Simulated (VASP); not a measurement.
Write the native input for VASP 6.6.1 that does the following.

```
Task                   : single point
Functional             : RPBE
Potentials or basis    : VASP PAW PBE potentials, release 64 (Pt, Au)
Cutoff                 : 400 eV
k mesh                 : 12 × 12 × 1
Occupations            : gaussian, width 0.1 eV
Spin                   : no spin polarisation
Dipole correction      : yes
Further INCAR settings : ALGO = Normal; EDIFF = 1e-06; NBANDS = 34; NELMDL = -8
```

The structure of Pt4Au lies in POSCAR:

```
Pt4Au
1.0
    2.8233810868      0.0000000000      0.0000000000
   -1.4116905434      2.4451197457      0.0000000000
    0.0000000000      0.0000000000     25.9158430120
Pt Au
4 1
Direct
    0.6666666667      0.3333333333      0.3279847002
    0.3333333333      0.6666666667      0.4169372766
    0.0000000000      0.0000000000      0.5052788376
    0.6666666667      0.3333333333      0.5945848720
    0.3333333333      0.6666666667      0.6906497792
```

The input as run:

INCAR

```
ALGO     = Normal         # electronic algorithm
DIPOL    = 0.5 0.5 0.507
EDIFF    = 1E-6           # SCF threshold, eV
ENCUT    = 400            # plane-wave cutoff, eV
GGA      = RP             # functional
GGA_COMPAT= F            
IDIPOL   = 3            
ISIF     = 2              # what is computed and relaxed
ISMEAR   = 0              # smearing method
LASPH    = T              # aspherical terms in the spheres
LCHARG   = F              # write CHGCAR
LDIPOL   = T            
LREAL    = F              # projectors in reciprocal space
LWAVE    = F              # write WAVECAR
NBANDS   = 34             # bands
NELM     = 120            # most SCF steps
NELMDL   = -8           
PREC     = Accurate       # precision mode
SIGMA    = 0.1            # smearing width, eV
```

KPOINTS

```
k-points
0
Gamma
  12 12 1
```

Potentials or basis: VASP PAW PBE potentials, release 64 (Pt, Au).

Run with:

```console
$ cat potpaw_PBE.64/Pt/POTCAR potpaw_PBE.64/Au/POTCAR > POTCAR
$ mpirun -np 1 vasp_std > vasp.out
```

It gave:

```yaml
Largest_force: 0.104 eV/Å
Band_gap_on_the_k_mesh: zero (an odd number of electrons rules out a gap without spin polarisation)
```

Caveat: the PAW data sets were made with another functional, which shifts forces and pressure a little; spin-orbit coupling is left out, which moves the levels of the heavy elements.

Run time: 3.2 min on 1 thread of Intel Xeon 8481C (shared host), peak memory 0.26 GiB.
